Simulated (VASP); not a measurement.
# MgZn2O3 (P-3m1) in VASP: a series of runs, part 2 of 2

VASP 6.6.1. Earlier steps stand in the parts before.

## (3) Single point, PBEsol+U

Contents of INCAR:

```
  PREC = Accurate
  ENCUT = 600
  EDIFF = 1E-6
  ISMEAR = -1
  SIGMA = 0.2
  LREAL = F
  LASPH = T
  NELM = 200
  ALGO = Normal
  ISIF = 2
  LWAVE = F
  LCHARG = T
  LDAU = T
  LDAUTYPE = 2
  LDAUL = -1 2 -1
  LDAUU = 0 4 0
  LDAUJ = 0 0 0
  LDAUPRINT = 1
  GGA = PS
  LELF = T
  LVHAR = T
  NBANDS = 31
  GGA_COMPAT = F
```

Contents of KPOINTS:

```
regular mesh
0
Gamma
  4 4 2
```

Contents of POSCAR:

```
MgZn2O3
1.0
    3.0525990000      0.0000000000      0.0000000000
   -1.5262995000      2.6436282816      0.0000000000
    0.0000000000      0.0000000000      7.4520430000
Mg Zn O
1 2 3
Direct
    0.0000000000      0.0000000000      0.0000000000
    0.3333333333      0.6666666667      0.6684200000
    0.6666666667      0.3333333333      0.3315800000
    0.3333333333      0.6666666667      0.1607000000
    0.6666666667      0.3333333333      0.8393000000
    0.0000000000      0.0000000000      0.5000000000
```

Potentials or basis: VASP PAW PBE potentials, release 64 (Mg, Zn, O).

Started as:

```
$ cat potpaw_PBE.64/Mg/POTCAR potpaw_PBE.64/Zn/POTCAR potpaw_PBE.64/O/POTCAR > POTCAR
$ mpirun -np 1 vasp_std > vasp.out
```

OUTCAR:

```text
PREC = Accurate
   ENCUT = 600
   EDIFF = 1E-6
   ISMEAR = -1
   LREAL = F
   LASPH = T
   NELM = 200
   ISIF = 2
   GGA = PS

 ion  position               nearest neighbor table
   1  0.000  0.000  0.000-   4 2.13   5 2.13   5 2.13   4 2.13   5 2.13   4 2.13   2 3.04   3 3.04
                             2 3.04   3 3.04   3 3.04   2 3.04
   2  0.333  0.667  0.668-   6 2.16   6 2.16   6 2.16   5 2.17   5 2.17   5 2.17   1 3.04   1 3.04
                             1 3.04
   3  0.667  0.333  0.332-   6 2.16   6 2.16   6 2.16   4 2.17   4 2.17   4 2.17   1 3.04   1 3.04
                             1 3.04
   4  0.333  0.667  0.161-   1 2.13   1 2.13   1 2.13   3 2.17   3 2.17   3 2.17
   5  0.667  0.333  0.839-   1 2.13   1 2.13   1 2.13   2 2.17   2 2.17   2 2.17
   6  0.000  0.000  0.500-   2 2.16   3 2.16   3 2.16   2 2.16   3 2.16   2 2.16

  LATTYP: Found a hexagonal cell.
 ALAT       =     3.0525990000
 C/A-ratio  =     2.4412125536

  Lattice vectors:

 A1 = (   3.0525990000,   0.0000000000,   0.0000000000)
 A2 = (  -1.5262995000,   2.6436282816,   0.0000000000)
 A3 = (   0.0000000000,   0.0000000000,   7.4520430000)

Analysis of symmetry for initial positions (statically):
=====================================================================
 Subroutine PRICEL returns:
 Original cell was already a primitive cell.

 Routine SETGRP: Setting up the symmetry group for a
 hexagonal supercell.

 Subroutine GETGRP returns: Found 12 space group operations
 (whereof 12 operations were pure point group operations)
[... 207 lines left out ...]
  o =  0.9870  v =  0.0000  0.0000  1.0000  0.0000  0.0000  0.0000  0.0000  0.0000  0.0000  0.0000      0.0000  0.0000  0.0000  0.0000  0.0000  0.0000  0.0000  0.0000  0.0000  0.0000
  o =  0.9870  v =  0.0000  0.0000  0.0000  0.0000  0.0000  0.0000  0.0000  1.0000  0.0000  0.0000      0.0000  0.0000  0.0000  0.0000  0.0000  0.0000  0.0000  0.0000  0.0000  0.0000
  o =  1.0174  v =  0.5712  0.0000  0.0000 -0.8208 -0.0000  0.0000  0.0000  0.0000  0.0000  0.0000      0.0000  0.0000  0.0000  0.0000  0.0000  0.0000  0.0000  0.0000  0.0000  0.0000
  o =  1.0174  v =  0.0000  0.0000  0.0000  0.0000  0.0000  0.5712  0.0000  0.0000 -0.8208 -0.0000      0.0000  0.0000  0.0000  0.0000  0.0000  0.0000  0.0000  0.0000  0.0000  0.0000
  o =  1.0174  v =  0.0000  0.0000  0.0000  0.0000  0.0000  0.0000 -0.8208  0.0000 -0.0000  0.5712      0.0000  0.0000  0.0000  0.0000  0.0000  0.0000  0.0000  0.0000  0.0000  0.0000
  o =  1.0174  v =  0.0000 -0.8208  0.0000 -0.0000  0.5712  0.0000  0.0000  0.0000  0.0000  0.0000      0.0000  0.0000  0.0000  0.0000  0.0000  0.0000  0.0000  0.0000  0.0000  0.0000

 number of electron      44.0000034 magnetization

 Free energy of the ion-electron system (eV)
  ---------------------------------------------------
  ext. energy  EPLUGINS =         0.00000000
  ---------------------------------------------------
  free energy    TOTEN  =       -31.25053262 eV

  energy without entropy =      -31.24598772  energy(sigma->0) =      -31.24826017

 E-fermi :   3.3645     XC(G=0): -11.9230

 val. band max:        2.0941296229   @ k =   0.0000   0.0000   0.0000
 cond. band min:       4.0736472654   @ k =   0.0000   0.0000   0.0000
 fundamental gap:      1.9795176425
 Fermi energy:         3.3645273511

 k-point     1 :       0.0000    0.0000    0.0000
  band No.  band energies     occupation
      1     -15.4625      2.00000
      2     -14.6008      2.00000
      3     -14.4827      2.00000
      4      -4.6047      2.00000
      5      -4.3426      2.00000
      6      -4.3426      2.00000
[... 261 lines left out ...]
     30      13.5504      0.00000
     31      14.1004      0.00000

------------------------ aborting loop because EDIFF is reached ----------------------------------------

  FORCE on cell =-STRESS in cart. coord.  units (eV):
  Direction    XX          YY          ZZ          XY          YZ          ZX
  --------------------------------------------------------------------------------------
  -------------------------------------------------------------------------------------
  Total       -4.3759369     -4.3759369     -4.5466176      0.0000000      0.0000000      0.0000000
  in kB     -116.5832425   -116.5832425   -121.1305018      0.0000000      0.0000000      0.0000000
  external PRESSURE =    -118.0989956 kB  Pullay stress =       0.0000000 kB

 VOLUME and BASIS-vectors are now :
 -----------------------------------------------------------------------------
  energy-cutoff  :      600.00
  volume of cell :       60.14
      direct lattice vectors                 reciprocal lattice vectors
     3.052599000  0.000000000  0.000000000     0.327589703  0.189134003  0.000000000
    -1.526299500  2.643628282  0.000000000     0.000000000  0.378268006  0.000000000
     0.000000000  0.000000000  7.452043000     0.000000000  0.000000000  0.134191389

 POSITION                                       TOTAL-FORCE (eV/Angst)
 -----------------------------------------------------------------------------------
      0.00000      0.00000      0.00000        -0.000000      0.000000      0.000000
     -0.00000      1.76242      4.98109        -0.000000      0.000000     -0.029165
      1.52630      0.88121      2.47095         0.000000      0.000000      0.029165
     -0.00000      1.76242      1.19754        -0.000000      0.000000      0.370187
      1.52630      0.88121      6.25450         0.000000     -0.000000     -0.370187
      0.00000      0.00000      3.72602        -0.000000      0.000000      0.000000
 -----------------------------------------------------------------------------------
    total drift:                                0.000000     -0.000000      0.000000

  FREE ENERGIE OF THE ION-ELECTRON SYSTEM (eV)
  ---------------------------------------------------
  free  energy   TOTEN  =       -31.2505326173 eV

  energy  without entropy=      -31.2459877207  energy(sigma->0) =      -31.24826017
```

stdout:

```text
POSCAR found type information on POSCAR MgZnO
 POSCAR found :  3 types and       6 ions
 scaLAPACK will be used
 -----------------------------------------------------------------------------
|                                                                             |
|                                                                             |
|     You enforced a specific xc type in the INCAR file but a different       |
|     I HOPE YOU KNOW WHAT YOU ARE DOING!                                     |
|                                                                             |
 -----------------------------------------------------------------------------

 LDA part: xc-table for (Slater+PW92), standard interpolation
 POSCAR, INCAR and KPOINTS ok, starting setup
 FFT: planning ... GRIDC
 FFT: planning ... GRID_SOFT
 FFT: planning ... GRID
 WAVECAR not read
 entering main loop
```

Wall time 21 s (1 thread of Intel Xeon 8481C, shared host); peak memory 0.18 GiB.

What came out:

```
Free energy            : -31.2505 eV
Pressure               : -11.8 GPa
Largest force          : 0.370 eV/Å
Band gap on the k mesh : 1.98 eV
```

Forces on the atoms (eV/Å):
```
Mg   0.000  0.000  0.000
Zn   0.000  0.000 -0.029
Zn   0.000  0.000  0.029
O    0.000  0.000  0.370
O    0.000  0.000 -0.370
O    0.000  0.000  0.000
```

Stress tensor (GPa, compression positive):
```
-11.66   0.00   0.00
  0.00 -11.66   0.00
  0.00   0.00 -12.11
```

Eigenvalues of the final occupation matrices:
```csv
site,spin,trace,eigenvalues
site 2 d,1,5.00,0.99 0.99 0.99 1.02 1.02
site 2 d,2,5.00,0.99 0.99 0.99 1.02 1.02
site 3 d,1,5.00,0.99 0.99 0.99 1.02 1.02
site 3 d,2,5.00,0.99 0.99 0.99 1.02 1.02
```

Caveat: the k points lie up to 0.59 Å⁻¹ apart; the PAW data sets were made with another functional, which shifts forces and pressure a little.

## (4) Single point, PBEsol+U

Contents of INCAR:

```
PREC = Accurate ; ENCUT = 600
EDIFF = 1E-6 ; ISMEAR = -1
SIGMA = 0.2 ; LREAL = F
LASPH = T ; NELM = 200
ALGO = Normal ; ISIF = 2
LWAVE = F ; LCHARG = T
LDAU = T ; LDAUTYPE = 2
LDAUL = -1 2 -1 ; LDAUU = 0 2 0
LDAUJ = 0 0 0 ; LDAUPRINT = 1
GGA = PS ; LELF = T
LVHAR = T ; NBANDS = 31
GGA_COMPAT = F
```

KPOINTS is that of step 3.

POSCAR is that of step 3.

Potentials or basis: VASP PAW PBE potentials, release 64 (Mg, Zn, O).

Started as:

```
$ cat potpaw_PBE.64/Mg/POTCAR potpaw_PBE.64/Zn/POTCAR potpaw_PBE.64/O/POTCAR > POTCAR
$ mpirun -np 1 vasp_std > vasp.out
```

OUTCAR:

```text
PREC = Accurate
   ENCUT = 600
   EDIFF = 1E-6
   ISMEAR = -1
   LREAL = F
   LASPH = T
   NELM = 200
   ISIF = 2
   GGA = PS

 ion  position               nearest neighbor table
   1  0.000  0.000  0.000-   4 2.13   5 2.13   5 2.13   4 2.13   5 2.13   4 2.13   2 3.04   3 3.04
                             2 3.04   3 3.04   3 3.04   2 3.04
   2  0.333  0.667  0.668-   6 2.16   6 2.16   6 2.16   5 2.17   5 2.17   5 2.17   1 3.04   1 3.04
                             1 3.04
   3  0.667  0.333  0.332-   6 2.16   6 2.16   6 2.16   4 2.17   4 2.17   4 2.17   1 3.04   1 3.04
                             1 3.04
   4  0.333  0.667  0.161-   1 2.13   1 2.13   1 2.13   3 2.17   3 2.17   3 2.17
   5  0.667  0.333  0.839-   1 2.13   1 2.13   1 2.13   2 2.17   2 2.17   2 2.17
   6  0.000  0.000  0.500-   2 2.16   3 2.16   3 2.16   2 2.16   3 2.16   2 2.16

  LATTYP: Found a hexagonal cell.
 ALAT       =     3.0525990000
 C/A-ratio  =     2.4412125536

  Lattice vectors:

 A1 = (   3.0525990000,   0.0000000000,   0.0000000000)
 A2 = (  -1.5262995000,   2.6436282816,   0.0000000000)
 A3 = (   0.0000000000,   0.0000000000,   7.4520430000)

[... 235 lines left out ...]

 val. band max:        2.2680105893   @ k =   0.0000   0.0000   0.0000
 cond. band min:       4.0699643172   @ k =   0.0000   0.0000   0.0000
 fundamental gap:      1.8019537280
 Fermi energy:         3.4466258145

 k-point     1 :       0.0000    0.0000    0.0000
  band No.  band energies     occupation
      1     -15.4448      2.00000
      2     -14.5805      2.00000
      3     -14.4565      2.00000
      4      -4.0661      2.00000
      5      -3.5156      2.00000
      6      -3.5156      2.00000
[... 261 lines left out ...]
     30      13.5925      0.00000
     31      14.1221      0.00000

------------------------ aborting loop because EDIFF is reached ----------------------------------------

  FORCE on cell =-STRESS in cart. coord.  units (eV):
  Direction    XX          YY          ZZ          XY          YZ          ZX
  --------------------------------------------------------------------------------------
  -------------------------------------------------------------------------------------
  Total       -3.4467688     -3.4467688     -3.6209162      0.0000000      0.0000000     -0.0000000
  in kB      -91.8284474    -91.8284474    -96.4680639      0.0000000      0.0000000     -0.0000000
  external PRESSURE =     -93.3749863 kB  Pullay stress =       0.0000000 kB

 VOLUME and BASIS-vectors are now :
 -----------------------------------------------------------------------------
  energy-cutoff  :      600.00
  volume of cell :       60.14
      direct lattice vectors                 reciprocal lattice vectors
     3.052599000  0.000000000  0.000000000     0.327589703  0.189134003  0.000000000
    -1.526299500  2.643628282  0.000000000     0.000000000  0.378268006  0.000000000
     0.000000000  0.000000000  7.452043000     0.000000000  0.000000000  0.134191389

 POSITION                                       TOTAL-FORCE (eV/Angst)
 -----------------------------------------------------------------------------------
      0.00000      0.00000      0.00000         0.000000      0.000000      0.000000
     -0.00000      1.76242      4.98109        -0.000000      0.000000     -0.008986
      1.52630      0.88121      2.47095        -0.000000      0.000000      0.008986
     -0.00000      1.76242      1.19754        -0.000000      0.000000      0.211290
      1.52630      0.88121      6.25450         0.000000      0.000000     -0.211290
      0.00000      0.00000      3.72602         0.000000      0.000000      0.000000
 -----------------------------------------------------------------------------------
    total drift:                                0.000000     -0.000000      0.000000

  FREE ENERGIE OF THE ION-ELECTRON SYSTEM (eV)
  ---------------------------------------------------
  free  energy   TOTEN  =       -31.2996158636 eV

  energy  without entropy=      -31.2932194034  energy(sigma->0) =      -31.29641763
```

It took 15 s on 1 thread of Intel Xeon 8481C, shared host; peak memory 0.19 GiB.

What came out:

```yaml
Free_energy: -31.2996 eV
Pressure: -9.3 GPa
Largest_force: 0.211 eV/Å
Band_gap_on_the_k_mesh: 1.80 eV
```

Forces in eV/Å, atoms in the order of the input:
```
Mg   0.000  0.000  0.000
Zn   0.000  0.000 -0.009
Zn   0.000  0.000  0.009
O    0.000  0.000  0.211
O    0.000  0.000 -0.211
O    0.000  0.000  0.000
```

Stress tensor (GPa, compression positive):
```
-9.18  0.00  0.00
 0.00 -9.18  0.00
 0.00  0.00 -9.65
```

Levels at points of the mesh, in eV from the valence-band top:
| k point | band 19 | band 20 | band 21 | band 22 | band 23 | band 24 | band 25 | band 26 |
| --- | --- | --- | --- | --- | --- | --- | --- | --- |
| (0.00, 0.00, 0.00) | -0.73 | -0.72 | 0.00 | 0.00 | 1.80 | 5.48 | 5.64 | 10.31 |
| (0.50, 0.00, 0.00) | -1.54 | -1.02 | -0.79 | -0.34 | 5.20 | 6.95 | 7.29 | 8.90 |
| (0.00, 0.00, 0.50) | -0.41 | -0.41 | -0.10 | -0.10 | 3.19 | 4.06 | 6.07 | 10.20 |
| (0.50, 0.00, 0.50) | -1.89 | -1.40 | -0.16 | -0.13 | 5.63 | 6.04 | 7.20 | 9.45 |

Eigenvalues of the final occupation matrices:
```tsv
site	spin	trace	eigenvalues
site 2 d	1	4.98	0.98 0.98 0.98 1.01 1.01
site 2 d	2	4.98	0.98 0.98 0.98 1.01 1.01
site 3 d	1	4.98	0.98 0.98 0.98 1.01 1.01
site 3 d	2	4.98	0.98 0.98 0.98 1.01 1.01
```

Caveat: the k points lie up to 0.59 Å⁻¹ apart; the PAW data sets were made with another functional, which shifts forces and pressure a little.

## (5) Summary

```tsv
U	gap on the mesh (eV)	pressure (GPa)	largest force (eV/Å)
Zn d U = 6.0 eV	2.14	-14.6	0.55
Zn d U = 4.0 eV	1.98	-11.8	0.37
Zn d U = 2.0 eV	1.80	-9.3	0.21
```

Alike in all rows: task single point; level PBEsol+U; potentials or basis VASP PAW PBE potentials, release 64 (Mg, Zn, O); no spin polarisation; cell as given; k mesh 4 × 4 × 2; cutoff (eV) 600; smearing fermi-dirac 0.2 eV.

Caveats: all runs use coarse meshes; the PAW data sets were made with another functional, which shifts forces and pressure a little.

Total energies depend on the potentials used, so only differences within one code and one set of settings carry meaning.
